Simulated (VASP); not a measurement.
Crystal: ZnO.

```xyz
8
Lattice="5.5176 0.0000 0.0000 0.0000 5.5176 0.0000 0.0000 0.0000 3.2588" Properties=species:S:1:pos:R:3 pbc="T T T"
Zn    1.0040    1.0040    1.6294
Zn    4.5135    4.5135    1.6294
Zn    3.7628    1.7547    0.0000
Zn    1.7547    3.7628    0.0000
O     4.5092    1.0084    1.6294
O     1.0084    4.5092    1.6294
O     3.7671    3.7671    0.0000
O     1.7504    1.7504    0.0000
```

| Property | Result |
| --- | --- |
| Program | VASP 6.6.1 |
| Task | relaxation of cell and atoms |
| Functional | PBE |
| Dispersion | D4 |
| Potentials or basis | VASP PAW PBE potentials, release 64 (Zn, O) |
| Cutoff | 600 eV |
| k mesh | 6 × 6 × 8, shifted |
| Occupations | gaussian, width 0.02 eV |
| Spin | no spin polarisation |

At the start: pressure 2.7 GPa; volume 12.40 Å³/atom.

Question: Where does the relaxation end?

Answer: Over 9 steps the energy falls by 2.0 meV/atom and the volume is 12.64 Å³/atom (+2.0 %); space group P4_2/mnm (No. 136, to 0.1 Å) before and after.

The path:
```tsv
step	energy change (eV)	largest force (eV/Å)	pressure (GPa)	volume (Å³)
1	0.0000	0.0385	2.67	99.21
2	-0.0118	0.0150	-1.29	102.21
3	-0.0161	0.0127	0.01	101.16
4	-0.0161	0.0122	-0.05	101.20
5	-0.0161	0.0128	0.04	101.15
6	-0.0161	0.0128	0.02	101.15
7	-0.0161	0.0139	0.03	101.14
8	-0.0162	0.0092	0.04	101.15
9	-0.0162	0.0032	0.03	101.16
```

Final structure:
```cif
data_structure
_symmetry_space_group_name_H-M 'P 1'
_symmetry_Int_Tables_number 1
_cell_length_a 5.5540
_cell_length_b 5.5540
_cell_length_c 3.2794
_cell_angle_alpha 90.000
_cell_angle_beta 90.000
_cell_angle_gamma 90.000
_cell_volume 101.16
loop_
_atom_site_label
_atom_site_type_symbol
_atom_site_fract_x
_atom_site_fract_y
_atom_site_fract_z
_atom_site_occupancy
Zn1 Zn 0.18232 0.18232 0.50000 1
Zn2 Zn 0.81768 0.81768 0.50000 1
Zn3 Zn 0.68232 0.31768 0.00000 1
Zn4 Zn 0.31768 0.68232 0.00000 1
O1 O 0.81746 0.18254 0.50000 1
O2 O 0.18254 0.81746 0.50000 1
O3 O 0.68254 0.68254 0.00000 1
O4 O 0.31746 0.31746 0.00000 1
```

Cost: the PBE+D4 cell relaxation behind this (8 atoms in its input) took 6.9 min on one MPI rank of Intel Xeon 6975P-C (Granite Rapids). Command: `mpirun -np 1 vasp_std > vasp.out`. The host was shared, so the time is rough.
